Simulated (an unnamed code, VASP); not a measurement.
One calculation of SnSe2, two programs

```xyz
3
Lattice="3.8352 0.0000 0.0000 -1.9176 3.3214 0.0000 0.0000 0.0000 30.0650" Properties=species:S:1:pos:R:3 pbc="T T T"
Sn    0.0000    0.0000    9.0000
Se    0.0000    2.2142   10.5736
Se    1.9176    1.1071    7.4264
```

Alike in both runs: task single point; functional r2SCAN; k mesh 12 × 12 × 1; no spin polarisation.

```csv
,VASP,unnamed code
version,VASP 6.6.1,unnamed code
potentials or method,"VASP PAW PBE potentials, release 64 (Sn_d, Se)","plane waves, PAW"
plane-wave cutoff (eV),520,500
occupations,"gaussian, width 0.01 eV",fixed
valence electrons in the cell,26,46
```

The unnamed code gave:

* gap on the k mesh at the Fermi level (eV): 1.14
* rms of the force components (eV/Å): 0.000

**Question.** What did VASP give for the same quantities?

**Answer.** gap on the k mesh at the Fermi level (eV): 1.14; rms of the force components (eV/Å): 0.006.

VASP's potentials were made for PBE, not for r2SCAN. Atom by atom the forces differ by 0.006 eV/Å (rms over components). VASP's potentials hold 26 valence electrons a cell and the unnamed code's 46, so a difference there can come from the potentials and not from the codes.

Time and hardware:

|  | VASP | unnamed code |
| --- | --- | --- |
| wall time | not given | 13 s |
| run on | 1 core | 2 threads |
| processor | Intel Xeon Platinum 8375C (Ice Lake) | AMD EPYC 7R13 (Zen 3) |
| launch command | `mpirun -np 1 vasp_std > vasp.out` | `dft run input.yaml --threads 2 --pin off --max-ram 20275MiB --backend cpu --events-out ev --progress --plain --runs-dir out` |

Each time is that of a single run on a host shared with other jobs, which can slow it. A run may also have computed things that aren't shown. The unnamed code was a development build.
